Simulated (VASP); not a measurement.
# RbBr (Fm-3m) in VASP: relaxation of cell and atoms with PBEsol

Aim: the relaxation of cell and atoms of RbBr with PBEsol.

All numbers are computed with VASP 6.6.1; they aren't measurements. Logs are shortened: lines on timing, memory, paths and dates and some standing lists are left out, and cuts for length are marked.

## Step 1: The cell of the first run

Symmetry: Fm-3m, No. 225, cubic system. The conventional cell has a = 6.854 Å, b = 6.854 Å, c = 6.854 Å, α = 90.00°, β = 90.00°, γ = 90.00°. Within 4.5 Å of Rb (site symmetry m-3m) lie 6 Br at 3.43 Å. Within 4.5 Å of Br (site symmetry m-3m) lie 6 Rb at 3.43 Å.

## Step 2: Relaxation of cell and atoms, PBEsol

File INCAR:

```
ALGO = Normal
EDIFF = 1E-6
EDIFFG = -0.002
ENCUT = 600
GGA = PS
IBRION = 2
ISIF = 3
ISMEAR = -1
LASPH = True
LCHARG = False
LREAL = False
LWAVE = False
NELM = 100
NSW = 100
PREC = Accurate
SIGMA = 0.1
```

File KPOINTS:

```
k-points
0
Gamma
  12 12 12
```

File POSCAR:

```
RbBr
1.0
    0.0000000000      3.4270000000      3.4270000000
    3.4270000000      0.0000000000      3.4270000000
    3.4270000000      3.4270000000      0.0000000000
Rb Br
1 1
Direct
    0.0000000000      0.0000000000      0.0000000000
    0.5000000000      0.5000000000      0.5000000000
```

Potentials or basis: VASP PAW PBE potentials, release 64 (Rb_sv, Br).

Command:

```bash
> cat potpaw_PBE.64/Rb_sv/POTCAR potpaw_PBE.64/Br/POTCAR > POTCAR
> mpirun -np 1 vasp_std > vasp.out
```

OUTCAR:

```text
EDIFF = 1E-6
   EDIFFG = -0.002
   ENCUT = 600
   GGA = PS
   IBRION = 2
   ISIF = 3
   ISMEAR = -1
   LASPH = True
   LREAL = False
   NELM = 100
   NSW = 100
   PREC = Accurate

 ion  position               nearest neighbor table
   1  0.000  0.000  0.000-   2 3.43   2 3.43   2 3.43   2 3.43   2 3.43   2 3.43
   2  0.500  0.500  0.500-   1 3.43   1 3.43   1 3.43   1 3.43   1 3.43   1 3.43

  LATTYP: Found a face centered cubic cell.
 ALAT       =     6.8540000000

  Lattice vectors:

 A1 = (   0.0000000000,   3.4270000000,   3.4270000000)
 A2 = (   3.4270000000,   0.0000000000,   3.4270000000)
 A3 = (   3.4270000000,   3.4270000000,   0.0000000000)

Analysis of symmetry for initial positions (statically):
=====================================================================
 Subroutine PRICEL returns:
 Original cell was already a primitive cell.

 Routine SETGRP: Setting up the symmetry group for a
 face centered cubic supercell.

 Subroutine GETGRP returns: Found 48 space group operations
 (whereof 48 operations were pure point group operations)
 out of a pool of 48 trial point group operations.

The static configuration has the point symmetry O_h .

Analysis of symmetry for dynamics (positions and initial velocities):
=====================================================================
 Subroutine PRICEL returns:
 Original cell was already a primitive cell.

 Routine SETGRP: Setting up the symmetry group for a
 face centered cubic supercell.

 Subroutine GETGRP returns: Found 48 space group operations
 (whereof 48 operations were pure point group operations)
 out of a pool of 48 trial point group operations.

The dynamic configuration has the point symmetry O_h .

 Subroutine INISYM returns: Found 48 space group operations
 (whereof 48 operations are pure point group operations),
 and found     1 'primitive' translations

----------------------------------------------------------------------------------------

                                     Primitive cell

  volume of cell :      80.4956

  direct lattice vectors                    reciprocal lattice vectors
     0.000000000  3.427000000  3.427000000    -0.145900204  0.145900204  0.145900204
     3.427000000  0.000000000  3.427000000     0.145900204 -0.145900204  0.145900204
     3.427000000  3.427000000  0.000000000     0.145900204  0.145900204 -0.145900204

  length of vectors
     4.846509878  4.846509878  4.846509878     0.252706567  0.252706567  0.252706567

  position of ions in fractional coordinates (direct lattice)
     0.000000000  0.000000000  0.000000000
     0.500000000  0.500000000  0.500000000

  ion indices of the primitive-cell ions
   primitive index   ion index
                 1           1
                 2           2

----------------------------------------------------------------------------------------

 KPOINTS: k-points

Automatic generation of k-mesh.
 Grid dimensions read from file:
 generate k-points for:   12   12   12

 Generating k-lattice:

  Cartesian coordinates                     Fractional coordinates (reciprocal lattice)
    -0.012158350  0.012158350  0.012158350     0.083333333  0.000000000  0.000000000
     0.012158350 -0.012158350  0.012158350     0.000000000  0.083333333  0.000000000
     0.012158350  0.012158350 -0.012158350     0.000000000  0.000000000  0.083333333

  Length of vectors
     0.021058881  0.021058881  0.021058881

  Shift w.r.t. Gamma in fractional coordinates (k-lattice)
     0.000000000  0.000000000  0.000000000

 Subroutine IBZKPT returns following result:
 ===========================================

 Found     72 irreducible k-points:

 Following reciprocal coordinates:
            Coordinates               Weight
  0.000000  0.000000  0.000000      1.000000
  0.083333  0.000000  0.000000      8.000000
  0.166667  0.000000  0.000000      8.000000
  0.250000  0.000000  0.000000      8.000000
  0.333333  0.000000  0.000000      8.000000
  0.416667  0.000000  0.000000      8.000000
[... 16 lines left out ...]
  0.500000  0.166667  0.000000     24.000000
 -0.416667  0.166667  0.000000     24.000000
 [... further k-points ...]
   k-points           NKPTS =     72   k-points in BZ     NKDIM =     72   number of bands    NBANDS=     12
   number of dos      NEDOS =    301   number of ions     NIONS =      2
   total plane-waves  NPLWV =  64000
   dimension x,y,z NGX =    40 NGY =   40 NGZ =   40
   dimension x,y,z NGXF=    80 NGYF=   80 NGZF=   80
   ions per type =               1   1
   NGX,Y,Z   is equivalent  to a cutoff of  13.72, 13.72, 13.72 a.u.
   NGXF,Y,Z  is equivalent  to a cutoff of  27.44, 27.44, 27.44 a.u.
 SYSTEM =  unknown system
   PREC   = accura    normal or accurate (medium, high low for compatibility)
   ISTART =      0    job   : 0-new  1-cont  2-samecut
   ICHARG =      2    charge: 1-file 2-atom 10-const
   ISPIN  =      1    spin polarized calculation?
   LNONCOLLINEAR =      F non collinear calculations
   LSORBIT =      F    spin-orbit coupling
   LASPH  =      T    aspherical Exc in radial PAW
   ENCUT  =  600.0 eV  44.10 Ry    6.64 a.u.   9.68  9.68  9.68*2*pi/ulx,y,z
   NELM   =    100;   NELMIN=  2; NELMDL= -5     # of ELM steps
   EDIFF  = 0.1E-05   stopping-criterion for ELM
   LREAL  =      F    real-space projection
   EDIFFG = -.2E-02   stopping-criterion for IOM
   NSW    =    100    number of steps for IOM
   IBRION =      2    ionic relax: 0-MD 1-quasi-New 2-CG
   NFREE  =      1    steps in history (QN), initial steepest desc. (CG)
   ISIF   =      3    stress and relaxation
   ISYM   =      2    0-nonsym 1-usesym 2-fastsym
   POTIM  = 0.5000    time-step for ionic-motion
   TEBEG  =    0.0;   TEEND  =   0.0 temperature during run
   PSTRESS=    0.0 pullay stress
   NELECT =      16.0000    total number of electrons
   NUPDOWN=      -1.0000    fix difference up-down
   EMIN   =  10.00;   EMAX   =-10.00  energy-range for DOS
   EFERMI =   0.00;   METHOD = LEGACY
   ISMEAR =    -1;   SIGMA  =   0.10  broadening in eV -4-tet -1-fermi 0-gaus
   EFERMI_NEDOS =   21; number of points for ismear=-14 and -15
   IALGO  =     38    algorithm
   IMIX   =      4    mixing-type and parameters
     AMIX     =   0.40;   BMIX     =  1.00
     AMIX_MAG =   1.60;   BMIX_MAG =  1.00
  volume/ion in A,a.u.               =      40.25       271.61
  Fermi-wavevector in a.u.,A,eV,Ry     =   0.955412  1.805467 12.419564  0.912812
  Thomas-Fermi vector in A             =   2.084247
   LORBIT       =      0    0 simple, 1 ext, 2 COOP (PROOUT), +10 PAW based schemes
   GGA     = PS    functional components
   LHFCALC =     F    Hartree Fock is set to
   AEXX    =    0.0000 exact exchange contribution
   IVDW    =     0    specifies the selected vdW correction
   LEPSILON=     F    determine dielectric tensor
   LRPA    =     F    only Hartree local field effects (RPA)
 conjugate gradient relaxation of ions
 non-spin polarized calculation
  energy-cutoff  :      600.00
  volume of cell :       80.50
 maximum number of plane-waves:      2733
   NGX = 19   NGY = 19   NGZ = 19

--------------------------------------- Ionic step        1  -------------------------------------------

 number of electron      16.0000001 magnetization

 Free energy of the ion-electron system (eV)
  ---------------------------------------------------
  ext. energy  EPLUGINS =         0.00000000
  ---------------------------------------------------
  free energy    TOTEN  =        -6.35542693 eV

  energy without entropy =       -6.35542693  energy(sigma->0) =       -6.35542693

------------------------ aborting loop because EDIFF is reached ----------------------------------------

  FORCE on cell =-STRESS in cart. coord.  units (eV):
  Direction    XX          YY          ZZ          XY          YZ          ZX
  --------------------------------------------------------------------------------------
  -------------------------------------------------------------------------------------
  Total       -0.0118018     -0.0118018     -0.0118018      0.0000000      0.0000000     -0.0000000
  in kB       -0.2349016     -0.2349016     -0.2349016      0.0000000      0.0000000     -0.0000000
  external PRESSURE =      -0.2349016 kB  Pullay stress =       0.0000000 kB

 VOLUME and BASIS-vectors are now :
 -----------------------------------------------------------------------------
  energy-cutoff  :      600.00
  volume of cell :       80.50
      direct lattice vectors                 reciprocal lattice vectors
     0.000000000  3.427000000  3.427000000    -0.145900204  0.145900204  0.145900204
     3.427000000  0.000000000  3.427000000     0.145900204 -0.145900204  0.145900204
     3.427000000  3.427000000  0.000000000     0.145900204  0.145900204 -0.145900204
[... 73 lines left out ...]
 POSITION                                       TOTAL-FORCE (eV/Angst)
 -----------------------------------------------------------------------------------
      0.00000      0.00000      0.00000         0.000000      0.000000      0.000000
      3.42457      3.42457      3.42457         0.000000     -0.000000     -0.000000
 -----------------------------------------------------------------------------------
    total drift:                                0.000000     -0.000000     -0.000000

  FREE ENERGIE OF THE ION-ELECTRON SYSTEM (eV)
  ---------------------------------------------------
  free  energy   TOTEN  =        -6.3554335014 eV

  energy  without entropy=       -6.3554335012  energy(sigma->0) =       -6.35543350

--------------------------------------- Ionic step        4  -------------------------------------------

 number of electron      16.0000001 magnetization

 Free energy of the ion-electron system (eV)
  ---------------------------------------------------
  ext. energy  EPLUGINS =         0.00000000
  ---------------------------------------------------
  free energy    TOTEN  =        -6.35543526 eV

  energy without entropy =       -6.35543526  energy(sigma->0) =       -6.35543526

 E-fermi :   0.4728     XC(G=0):  -7.4122

 val. band max:       -1.8392714730   @ k =   0.0000   0.0000   0.0000
 cond. band min:       2.3759884624   @ k =   0.0000   0.0000   0.0000
 fundamental gap:      4.2152599354
 Fermi energy:         0.4727824050

 k-point     1 :       0.0000    0.0000    0.0000
  band No.  band energies     occupation
      1     -26.1910      2.00000
      2     -14.0346      2.00000
      3     -10.2786      2.00000
      4     -10.2786      2.00000
      5     -10.2786      2.00000
      6      -1.8393      2.00000
      7      -1.8393      2.00000
      8      -1.8393      2.00000
      9       2.3760      0.00000
     10       5.3612      0.00000
     11       5.3612      0.00000
     12       5.3612      0.00000

 k-point     2 :       0.0833    0.0000    0.0000
  band No.  band energies     occupation
      1     -26.1904      2.00000
      2     -14.0375      2.00000
      3     -10.2791      2.00000
      4     -10.2791      2.00000
      5     -10.2755      2.00000
      6      -1.9308      2.00000
      7      -1.8660      2.00000
      8      -1.8660      2.00000
      9       2.5536      0.00000
     10       5.3057      0.00000
     11       5.4452      0.00000
     12       5.4452      0.00000
[... 316 lines left out ...]
 k-point    24 :      -0.4167    0.1667    0.0000
  band No.  band energies     occupation
      1     -26.1804      2.00000
      2     -14.0556      2.00000
      3     -10.3385      2.00000
      4     -10.2957      2.00000
      5     -10.2583      2.00000
      6      -2.7163      2.00000
      7      -2.1947      2.00000
      8      -2.1923      2.00000
      9       4.9422      0.00000
     10       5.6216      0.00000
     11       7.0563      0.00000
     12       7.4299      0.00000

 [... further k-points ...]

------------------------ aborting loop because EDIFF is reached ----------------------------------------

  FORCE on cell =-STRESS in cart. coord.  units (eV):
  Direction    XX          YY          ZZ          XY          YZ          ZX
  --------------------------------------------------------------------------------------
  -------------------------------------------------------------------------------------
  Total        0.0023853      0.0023853      0.0023853      0.0000000      0.0000000     -0.0000000
  in kB        0.0475535      0.0475535      0.0475535      0.0000000      0.0000000     -0.0000000
  external PRESSURE =       0.0475535 kB  Pullay stress =       0.0000000 kB

 VOLUME and BASIS-vectors are now :
 -----------------------------------------------------------------------------
  energy-cutoff  :      600.00
  volume of cell :       80.36
      direct lattice vectors                 reciprocal lattice vectors
     0.000000000  3.425132226  3.425132226    -0.145979766  0.145979766  0.145979766
     3.425132226  0.000000000  3.425132226     0.145979766 -0.145979766  0.145979766
     3.425132226  3.425132226  0.000000000     0.145979766  0.145979766 -0.145979766

 POSITION                                       TOTAL-FORCE (eV/Angst)
 -----------------------------------------------------------------------------------
      0.00000      0.00000      0.00000         0.000000      0.000000      0.000000
      3.42513      3.42513      3.42513        -0.000000      0.000000     -0.000000
 -----------------------------------------------------------------------------------
    total drift:                                0.000000     -0.000000     -0.000000

  FREE ENERGIE OF THE ION-ELECTRON SYSTEM (eV)
  ---------------------------------------------------
  free  energy   TOTEN  =        -6.3554352633 eV

  energy  without entropy=       -6.3554352631  energy(sigma->0) =       -6.35543526

 reached required accuracy - stopping structural energy minimisation
```

Run time: 2.3 min. Hardware: 1 thread of Intel Xeon Platinum 8488C (Sapphire Rapids), shared host; peak memory 0.31 GiB.

Results:

| Property | Result |
| --- | --- |
| Free energy | -6.3554 eV |
| Relaxed volume | 40.18 Å³/atom |
| Relaxed cell | a = 4.844 Å, b = 4.844 Å, c = 4.844 Å, α = 60.00°, β = 60.00°, γ = 60.00° |
| Space group after relaxing (to 0.1 Å) | Fm-3m (No. 225) |
| Energy gained by relaxing | 0.0 meV/atom |
| Ionic steps | 4 |
| Pressure after relaxing | 0.0 GPa |
| Band gap on the k mesh | 4.22 eV |

Final structure:
```
Rb Br
1.0
     0.00000    3.42513    3.42513
     3.42513    0.00000    3.42513
     3.42513    3.42513    0.00000
Rb Br
1 1
Direct
  0.00000 0.00000 0.00000
  0.50000 0.50000 0.50000
```

Caveat: the PAW data sets were made with another functional, which shifts forces and pressure a little.
